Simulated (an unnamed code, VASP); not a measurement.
## PdSeO: VASP beside the unnamed code

```xyz
3
Lattice="3.1713 0.0000 0.0000 -1.5856 2.7464 0.0000 0.0000 0.0000 29.7665" Properties=species:S:1:pos:R:3 pbc="T T T"
Pd    0.0000    1.8309    9.2302
O     1.5856    0.9155   10.3095
Se    1.5856    0.9155    7.4603
```

Alike in both runs: task single point; functional r2SCAN; k mesh 12 × 12 × 1; occupations fermi-dirac, width 0.02 eV; no spin polarisation.

|  | VASP | unnamed code |
| --- | --- | --- |
| version | VASP 6.6.1 | unnamed code |
| potentials or method | VASP PAW PBE potentials, release 64 (Pd, O, Se) | plane waves, PAW |
| plane-wave cutoff (eV) | 520 | 500 |
| valence electrons in the cell | 22 | 40 |

|  | VASP | unnamed code | unnamed code less VASP |
| --- | --- | --- | --- |
| rms of the force components (eV/Å) | 0.012 | 0.001 | -0.0110 |

VASP's potentials were made for PBE, not for r2SCAN. Atom by atom the forces differ by 0.012 eV/Å (rms over components). The functional is the same, so the differences come from potentials, cutoffs and numerics. VASP's potentials hold 22 valence electrons a cell and the unnamed code's 40, so a difference there can come from the potentials and not from the codes. The unnamed code's warnings: xc potential rough in thin density.

Cost of the runs:

|  | VASP | unnamed code |
| --- | --- | --- |
| wall time | not given | 11 s |
| run on | 1 core | 4 threads |
| processor | Intel Xeon Platinum 8488C (Sapphire Rapids) | Arm Neoverse V2 |
| launch command | `mpirun -np 1 vasp_std > vasp.out` | `dft run input.yaml --threads 4 --pin off --max-ram 5529MiB --backend cpu --events-out ev --progress --plain --runs-dir out` |

Each run was timed once on a host shared with other jobs, which can slow it. A run may also have computed things that aren't shown. The unnamed code was a development build.
